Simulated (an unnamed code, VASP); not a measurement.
# Two plane-wave programs on Tl2Cl

File INCAR:

```
  PREC = Accurate
  ENCUT = 600
  EDIFF = 1E-6
  ISMEAR = 0
  SIGMA = 0.1
  LREAL = False
  LASPH = True
  NELM = 60
  ALGO = Normal
  ISIF = 3
  LWAVE = False
  LCHARG = False
  GGA = PE
  IBRION = 2
  NSW = 90
  EDIFFG = -0.04
```

The input KPOINTS:

```
regular mesh
0
Gamma
  4 4 4
```

The input POSCAR:

```
Tl2Cl
1.0
    0.0000000000      4.3935486418      4.3935486418
    4.3935486418      0.0000000000      4.3935486418
    4.3935486418      4.3935486418      0.0000000000
Tl Cl
4 2
Direct
    0.6250000000      0.6250000000      0.6250000000
    0.1250000000      0.6250000000      0.6250000000
    0.6250000000      0.6250000000      0.1250000000
    0.6250000000      0.1250000000      0.6250000000
    0.0000000000      0.0000000000      0.0000000000
    0.2500000000      0.2500000000      0.2500000000
```

Input for the unnamed code:

```yaml
crystal:
  lattice:
    - [0.0, 4.3935486418, 4.3935486418]
    - [4.3935486418, 0.0, 4.3935486418]
    - [4.3935486418, 4.3935486418, 0.0]
  atoms:
    - { symbol: Tl, position: [0.625, 0.625, 0.625] }
    - { symbol: Tl, position: [0.125, 0.625, 0.625] }
    - { symbol: Tl, position: [0.625, 0.625, 0.125] }
    - { symbol: Tl, position: [0.625, 0.125, 0.625] }
    - { symbol: Cl, position: [0.0, 0.0, 0.0] }
    - { symbol: Cl, position: [0.25, 0.25, 0.25] }
basis:
  ecutwfc: 420
kpoints:
  mp_grid: { grid: [4, 4, 4] }
hamiltonian:
  xc: pbe
scf:
  occupations: { method: gaussian, width: 0.1 }
  lower_state_search: "off"
output:
  forces: true
  stress: true
  eigenvalues: true
relax:
  adjacent_minimum: "off"
  f_tol: 0.04
  max_steps: 70
  cell: { stress_tol: 0.4 }
```

Alike in both runs: task relaxation of cell and atoms; functional PBE; k mesh 4 × 4 × 4; occupations gaussian, width 0.1 eV; no spin polarisation.

```csv
,VASP,unnamed code
version,VASP 6.6.1,unnamed code
potentials or method,"VASP PAW PBE potentials, release 64 (Tl_d, Cl), cutoff 600 eV","scalar-relativistic, plane waves, PAW"
valence electrons in the cell,66,66
```

|  | VASP | unnamed code | unnamed code less VASP |
| --- | --- | --- | --- |
| gap on the k mesh at the Fermi level, each at its own relaxed structure (eV) | none | none | - |
| relaxed volume (Å³/atom) | 33.26 | 32.62 | -0.637 |
| relaxed length of the cell vector where the two differ most in proportion (Å) | 6.559 | 6.517 | -0.0421 |

A gap of «none» marks a metal or a gap that the smearing closes.

Neither program's run includes spin-orbit coupling. Noted on VASP's run: the volume moved by over 15 %.

Time and hardware:

|  | unnamed code | VASP |
| --- | --- | --- |
| wall time | 9.3 s | not given |
| run on | 1 thread | 1 core |
| processor | Intel Xeon 6975P-C (Granite Rapids) | Intel Xeon 6975P-C (Granite Rapids) |
| launch command | `dft run input.yaml --threads 1 --pin off --max-ram 2560MiB --backend cpu --events-out ev --progress --plain --runs-dir out` | `mpirun -np 1 vasp_std > vasp.out` |

Each run was timed once on a shared host, so it is rough. The unnamed code's time covers its whole relaxation, of 4 steps. The unnamed code was a development build.
